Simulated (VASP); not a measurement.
# Ga2TeS5 (I4/m) in VASP: single point with PBE

Aim: the single point of Ga2TeS5 with PBE.

Everything below comes from runs of VASP 6.6.1. Logs are shortened: lines on timing, memory, paths and dates and some standing lists are left out, and cuts for length are marked.

## 1. The cell of the first run

Symmetry: I4/m, No. 87, tetragonal system. Conventional cell: a = 8.092 Å, b = 8.092 Å, c = 5.729 Å, α = 90.00°, β = 90.00°, γ = 90.00°. Within 3.0 Å of Ga (site symmetry -4) lie 4 S at 2.31 Å and 2 Ga at 2.86 Å. Within 3.6 Å of Te (site symmetry 4/m) lie 6 S at 2.76 to 2.86 Å. S (site symmetry m) has 2 Ga at 2.31 Å and 1 Te at 2.76 Å within 3.0 Å. S (site symmetry 4/m) has 2 Te at 2.86 Å and 4 S at 3.36 Å within 3.8 Å.

The cell was generated, and may not be a known phase.

## 2. Single point, PBE

The input, INCAR:

```
SYSTEM = Ga2TeS5
  ALGO = Normal
  EDIFF = 1E-6
  ENCUT = 500
  GGA = PE
  GGA_COMPAT = .FALSE.
  ISIF = 2
  ISMEAR = 0
  LASPH = .TRUE.
  LCHARG = .FALSE.
  LREAL = .FALSE.
  LWAVE = .FALSE.
  NBANDS = 41
  NELM = 120
  PREC = Accurate
  SIGMA = 0.1
```

The input, KPOINTS:

```
k-points
0
G
  8 8 8
  0 0 0
```

The input, POSCAR:

```
Ga2TeS5
1.0
   -4.0457885734      4.0457885734      2.8643076068
    4.0457885734     -4.0457885734      2.8643076068
    4.0457885734      4.0457885734     -2.8643076068
Ga Te S
2 1 5
Direct
    0.7500000000      0.2500000000      0.5000000000
    0.2500000000      0.7500000000      0.5000000000
    0.0000000000      0.0000000000      0.0000000000
    0.8729692734      0.6836915779      0.5566608513
    0.3163084221      0.8729692734      0.1892776954
    0.6836915779      0.1270307266      0.8107223046
    0.1270307266      0.3163084221      0.4433391487
    0.5000000000      0.5000000000      0.0000000000
```

Potentials or basis: VASP PAW PBE potentials, release 64 (Ga_d, Te, S).

Launch:

```sh
> cat potpaw_PBE.64/Ga_d/POTCAR potpaw_PBE.64/Te/POTCAR potpaw_PBE.64/S/POTCAR > POTCAR
> mpirun -np 1 vasp_std > vasp.out
```

OUTCAR:

```text
SYSTEM = Ga2TeS5
   EDIFF = 1E-6
   ENCUT = 500
   GGA = PE
   ISIF = 2
   ISMEAR = 0
   LASPH = .TRUE.
   LREAL = .FALSE.
   NELM = 120
   PREC = Accurate

 ion  position               nearest neighbor table
   1  0.750  0.250  0.500-   4 2.31   7 2.31   5 2.31   6 2.31   2 2.86   2 2.86
   2  0.250  0.750  0.500-   4 2.31   7 2.31   6 2.31   5 2.31   1 2.86   1 2.86
   3  0.000  0.000  0.000-   5 2.76   6 2.76   4 2.76   7 2.76   8 2.86   8 2.86
   4  0.873  0.684  0.557-   1 2.31   2 2.31   3 2.76
   5  0.316  0.873  0.189-   1 2.31   2 2.31   3 2.76
   6  0.684  0.127  0.811-   2 2.31   1 2.31   3 2.76
   7  0.127  0.316  0.443-   1 2.31   2 2.31   3 2.76
   8  0.500  0.500  0.000-   3 2.86   3 2.86

  LATTYP: Found a body centered tetragonal cell.
 ALAT       =     8.0915771468
 C/A-ratio  =     0.7079726374

  Lattice vectors:

 A1 = (  -4.0457885734,   4.0457885734,   2.8643076068)
 A2 = (   4.0457885734,  -4.0457885734,   2.8643076068)
 A3 = (   4.0457885734,   4.0457885734,  -2.8643076068)

Analysis of symmetry for initial positions (statically):
=====================================================================
 Subroutine PRICEL returns:
 Original cell was already a primitive cell.

 Routine SETGRP: Setting up the symmetry group for a
 body centered tetragonal supercell.

 Subroutine GETGRP returns: Found  8 space group operations
 (whereof  8 operations were pure point group operations)
 out of a pool of 16 trial point group operations.

The static configuration has the point symmetry C_4h.

Analysis of symmetry for dynamics (positions and initial velocities):
=====================================================================
 Subroutine PRICEL returns:
 Original cell was already a primitive cell.

 Routine SETGRP: Setting up the symmetry group for a
 body centered tetragonal supercell.

 Subroutine GETGRP returns: Found  8 space group operations
 (whereof  8 operations were pure point group operations)
 out of a pool of 16 trial point group operations.

The dynamic configuration has the point symmetry C_4h.

 Subroutine INISYM returns: Found  8 space group operations
 (whereof  8 operations are pure point group operations),
 and found     1 'primitive' translations

----------------------------------------------------------------------------------------

                                     Primitive cell

  volume of cell :     187.5366

  direct lattice vectors                    reciprocal lattice vectors
    -4.045788573  4.045788573  2.864307607     0.000000000  0.123585301  0.174562257
     4.045788573 -4.045788573  2.864307607     0.123585301  0.000000000  0.174562257
     4.045788573  4.045788573 -2.864307607     0.123585301  0.123585301  0.000000000

  length of vectors
     6.398520800  6.398520800  6.398520800     0.213881528  0.213881528  0.174776009

  position of ions in fractional coordinates (direct lattice)
     0.750000000  0.250000000  0.500000000
     0.250000000  0.750000000  0.500000000
     0.000000000  0.000000000  0.000000000
     0.872969273  0.683691578  0.556660851
     0.316308422  0.872969273  0.189277695
     0.683691578  0.127030727  0.810722305
     0.127030727  0.316308422  0.443339149
     0.500000000  0.500000000  0.000000000

  ion indices of the primitive-cell ions
   primitive index   ion index
                 1           1
                 2           2
                 3           3
                 4           4
                 5           5
                 6           6
                 7           7
                 8           8

----------------------------------------------------------------------------------------

 KPOINTS: k-points

Automatic generation of k-mesh.
 Grid dimensions read from file:
 generate k-points for:    8    8    8

 Generating k-lattice:

  Cartesian coordinates                     Fractional coordinates (reciprocal lattice)
     0.000000000  0.015448163  0.021820282     0.125000000 -0.000000000  0.000000000
     0.015448163  0.000000000  0.021820282    -0.000000000  0.125000000  0.000000000
     0.015448163  0.015448163  0.000000000     0.000000000  0.000000000  0.125000000

  Length of vectors
     0.026735191  0.026735191  0.021847001

  Shift w.r.t. Gamma in fractional coordinates (k-lattice)
     0.000000000  0.000000000  0.000000000

 Subroutine IBZKPT returns following result:
 ===========================================

 Found     78 irreducible k-points:

 Following reciprocal coordinates:
            Coordinates               Weight
  0.000000  0.000000  0.000000      1.000000
  0.125000  0.000000  0.000000      8.000000
  0.250000  0.000000  0.000000      8.000000
  0.375000  0.000000  0.000000      8.000000
  0.500000  0.000000  0.000000      4.000000
  0.125000  0.125000  0.000000      8.000000
[... 16 lines left out ...]
 -0.375000  0.250000 -0.000000      8.000000
 -0.250000  0.375000  0.000000      8.000000
 [... further k-points ...]
   k-points           NKPTS =     78   k-points in BZ     NKDIM =     78   number of bands    NBANDS=     41
   number of dos      NEDOS =    301   number of ions     NIONS =      8
   total plane-waves  NPLWV = 110592
   dimension x,y,z NGX =    48 NGY =   48 NGZ =   48
   dimension x,y,z NGXF=    96 NGYF=   96 NGZF=   96
   ions per type =               2   1   5
   NGX,Y,Z   is equivalent  to a cutoff of  12.47, 12.47, 12.47 a.u.
   NGXF,Y,Z  is equivalent  to a cutoff of  24.94, 24.94, 24.94 a.u.
 SYSTEM =  Ga2TeS5
   PREC   = accura    normal or accurate (medium, high low for compatibility)
   ISTART =      0    job   : 0-new  1-cont  2-samecut
   ICHARG =      2    charge: 1-file 2-atom 10-const
   ISPIN  =      1    spin polarized calculation?
   LNONCOLLINEAR =      F non collinear calculations
   LSORBIT =      F    spin-orbit coupling
   LASPH  =      T    aspherical Exc in radial PAW
   ENCUT  =  500.0 eV  36.75 Ry    6.06 a.u.  11.67 11.67 11.67*2*pi/ulx,y,z
   NELM   =    120;   NELMIN=  2; NELMDL= -5     # of ELM steps
   EDIFF  = 0.1E-05   stopping-criterion for ELM
   LREAL  =      F    real-space projection
   EDIFFG = 0.1E-04   stopping-criterion for IOM
   NSW    =      0    number of steps for IOM
   IBRION =     -1    ionic relax: 0-MD 1-quasi-New 2-CG
   NFREE  =      0    steps in history (QN), initial steepest desc. (CG)
   ISIF   =      2    stress and relaxation
   ISYM   =      2    0-nonsym 1-usesym 2-fastsym
   POTIM  = 0.5000    time-step for ionic-motion
   TEBEG  =    0.0;   TEEND  =   0.0 temperature during run
   PSTRESS=    0.0 pullay stress
   NELECT =      62.0000    total number of electrons
   NUPDOWN=      -1.0000    fix difference up-down
   EMIN   =  10.00;   EMAX   =-10.00  energy-range for DOS
   EFERMI =   0.00;   METHOD = LEGACY
   ISMEAR =     0;   SIGMA  =   0.10  broadening in eV -4-tet -1-fermi 0-gaus
   EFERMI_NEDOS =   21; number of points for ismear=-14 and -15
   IALGO  =     38    algorithm
   IMIX   =      4    mixing-type and parameters
     AMIX     =   0.40;   BMIX     =  1.00
     AMIX_MAG =   1.60;   BMIX_MAG =  1.00
  volume/ion in A,a.u.               =      23.44       158.19
  Fermi-wavevector in a.u.,A,eV,Ry     =   1.131992  2.139155 17.434588  1.281406
  Thomas-Fermi vector in A             =   2.268692
   LORBIT       =      0    0 simple, 1 ext, 2 COOP (PROOUT), +10 PAW based schemes
   GGA     = PE    functional components
   LHFCALC =     F    Hartree Fock is set to
   AEXX    =    0.0000 exact exchange contribution
   IVDW    =     0    specifies the selected vdW correction
   LEPSILON=     F    determine dielectric tensor
   LRPA    =     F    only Hartree local field effects (RPA)
 non-spin polarized calculation
 Gauss-broadening in eV      SIGMA  =   0.10
  energy-cutoff  :      500.00
  volume of cell :      187.54
 maximum number of plane-waves:      4787
   NGX = 23   NGY = 23   NGZ = 23

 number of electron      62.0000029 magnetization

 Free energy of the ion-electron system (eV)
  ---------------------------------------------------
  ext. energy  EPLUGINS =         0.00000000
  ---------------------------------------------------
  free energy    TOTEN  =       -31.03973641 eV

  energy without entropy =      -31.02118439  energy(sigma->0) =      -31.03046040

 E-fermi :   3.9806     XC(G=0):  -9.2592

 val. band max:        3.9798438674   @ k =  -0.3750   0.5000   0.1250
 cond. band min:       3.9842932162   @ k =  -0.1250   0.2500   0.0000
 fundamental gap:      0.0044493488
 Fermi energy:         3.9805639180

 k-point     1 :       0.0000    0.0000    0.0000
  band No.  band energies     occupation
      1     -11.4008      2.00000
      2     -11.4008      2.00000
      3     -11.3248      2.00000
      4     -11.2329      2.00000
      5     -11.0387      2.00000
      6     -11.0141      2.00000
[... 33 lines left out ...]
     40       9.8285      0.00000
     41       9.8285      0.00000

 k-point     2 :       0.1250    0.0000    0.0000
  band No.  band energies     occupation
      1     -11.3964      2.00000
      2     -11.3949      2.00000
      3     -11.3077      2.00000
      4     -11.2286      2.00000
      5     -11.0481      2.00000
      6     -11.0228      2.00000
[... 33 lines left out ...]
     40      10.0147      0.00000
     41      10.1146      0.00000

 k-point     3 :       0.2500    0.0000    0.0000
  band No.  band energies     occupation
      1     -11.3840      2.00000
      2     -11.3793      2.00000
      3     -11.2642      2.00000
      4     -11.2167      2.00000
      5     -11.0664      2.00000
      6     -11.0451      2.00000
[... 33 lines left out ...]
     40      10.1041      0.00000
     41      10.3183      0.00000

 k-point     4 :       0.3750    0.0000    0.0000
  band No.  band energies     occupation
      1     -11.3687      2.00000
      2     -11.3613      2.00000
      3     -11.2153      2.00000
      4     -11.2014      2.00000
      5     -11.0741      2.00000
      6     -11.0698      2.00000
[... 825 lines left out ...]
     40       9.7021      0.00000
     41       9.8821      0.00000

 k-point    23 :      -0.3750    0.2500   -0.0000
  band No.  band energies     occupation
      1     -11.4120      2.00000
      2     -11.3924      2.00000
      3     -11.2985      2.00000
      4     -11.2277      2.00000
      5     -11.0469      2.00000
      6     -11.0230      2.00000
[... 33 lines left out ...]
     40       9.7645      0.00000
     41       9.9048      0.00000

 k-point    24 :      -0.2500    0.3750    0.0000
  band No.  band energies     occupation
      1     -11.4119      2.00000
      2     -11.3924      2.00000
      3     -11.2986      2.00000
      4     -11.2278      2.00000
      5     -11.0469      2.00000
      6     -11.0230      2.00000
[... 33 lines left out ...]
     40       9.7442      0.00000
     41      10.0795      0.00000

 [... further k-points ...]

------------------------ aborting loop because EDIFF is reached ----------------------------------------

  FORCE on cell =-STRESS in cart. coord.  units (eV):
  Direction    XX          YY          ZZ          XY          YZ          ZX
  --------------------------------------------------------------------------------------
  -------------------------------------------------------------------------------------
  Total       -0.1005317     -0.1005317     -0.1259726      0.0000003      0.0000000      0.0000000
  in kB       -0.8588700     -0.8588700     -1.0762187      0.0000025      0.0000000      0.0000000
  external PRESSURE =      -0.9313196 kB  Pullay stress =       0.0000000 kB

 VOLUME and BASIS-vectors are now :
 -----------------------------------------------------------------------------
  energy-cutoff  :      500.00
  volume of cell :      187.54
      direct lattice vectors                 reciprocal lattice vectors
    -4.045788573  4.045788573  2.864307607     0.000000000  0.123585301  0.174562257
     4.045788573 -4.045788573  2.864307607     0.123585301  0.000000000  0.174562257
     4.045788573  4.045788573 -2.864307607     0.123585301  0.123585301  0.000000000

 POSITION                                       TOTAL-FORCE (eV/Angst)
 -----------------------------------------------------------------------------------
     -0.00000      4.04579      1.43215        -0.000000      0.000000     -0.000000
      4.04579     -0.00000      1.43215        -0.000000      0.000000     -0.000000
      0.00000      0.00000      0.00000        -0.000000      0.000000     -0.000000
      1.48635      3.01791      2.86431         0.002562      0.005061     -0.000000
      3.01791     -1.48635      2.86431         0.005061     -0.002562      0.000000
      1.02788      5.53214     -0.00000        -0.005061      0.002562     -0.000000
      2.55943      1.02788      0.00000        -0.002562     -0.005061      0.000000
      0.00000      0.00000      2.86431        -0.000000      0.000000     -0.000000
 -----------------------------------------------------------------------------------
    total drift:                                0.000000      0.000000     -0.000000

  FREE ENERGIE OF THE ION-ELECTRON SYSTEM (eV)
  ---------------------------------------------------
  free  energy   TOTEN  =       -31.0397364132 eV

  energy  without entropy=      -31.0211843886  energy(sigma->0) =      -31.03046040
```

Run time: 11 min. Hardware: 1 thread of Oxide Virtual Turin-like, shared host; peak memory 0.61 GiB.

Results:

| Item | Value |
| --- | --- |
| Free energy | -31.0397 eV |
| Pressure | -0.1 GPa |
| Largest force | 0.006 eV/Å |
| Band gap on the k mesh | zero (bands 31 and 32 overlap by 0.57 eV) |

Forces in eV/Å, atoms in the order of the input:
```
Ga   0.000  0.000  0.000
Ga   0.000  0.000  0.000
Te   0.000  0.000  0.000
S    0.003  0.005  0.000
S    0.005 -0.003  0.000
S   -0.005  0.003  0.000
S   -0.003 -0.005  0.000
S    0.000  0.000  0.000
```

Caveat: spin-orbit coupling is left out, which moves the levels of the heavy elements.
